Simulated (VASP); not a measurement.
A run of VASP 6.6.1 is set up as follows.

Contents of INCAR:

```
ALGO = Normal ; DIPOL = 0.5 0.5 0.605
EDIFF = 1E-6 ; ENCUT = 420
GGA = PE ; GGA_COMPAT = F
IDIPOL = 3 ; ISIF = 2
ISMEAR = 0 ; LASPH = T
LCHARG = F ; LDIPOL = T
LREAL = F ; LWAVE = F
NBANDS = 11 ; NELM = 120
NELMDL = -8 ; PREC = Accurate
SIGMA = 0.04
```

File KPOINTS:

```
k-points
0
Gamma
  12 12 1
```

Contents of POSCAR:

```
BP
1.0
    3.1902525010      0.0000000000      0.0000000000
   -1.5951262505      2.7628397104      0.0000000000
    0.0000000000      0.0000000000     18.2000000000
B P
1 1
Direct
    0.0000000000      0.0000000000      0.6046709002
    0.6666666667      0.3333333333      0.6046042997
```

Potentials or basis: VASP PAW PBE potentials, release 64 (B, P).

The run is started by

```bash
$ cat potpaw_PBE.64/B/POTCAR potpaw_PBE.64/P/POTCAR > POTCAR
$ mpirun -np 1 vasp_std > vasp.out
```

**Question.** What does it give for the largest force?

**Answer.** 0.003 eV/Å.

**Question.** What does it give for the band gap on the k mesh?

**Answer.** 0.88 eV.

Forces in eV/Å, atoms in the order of the input:
```
B    0.000  0.000 -0.003
P    0.000  0.000  0.003
```

The PBE single point behind this (2 atoms in its input) took 29 s of wall time on one MPI rank of Intel Xeon 8481C. The host was shared with other jobs, which can slow a run.
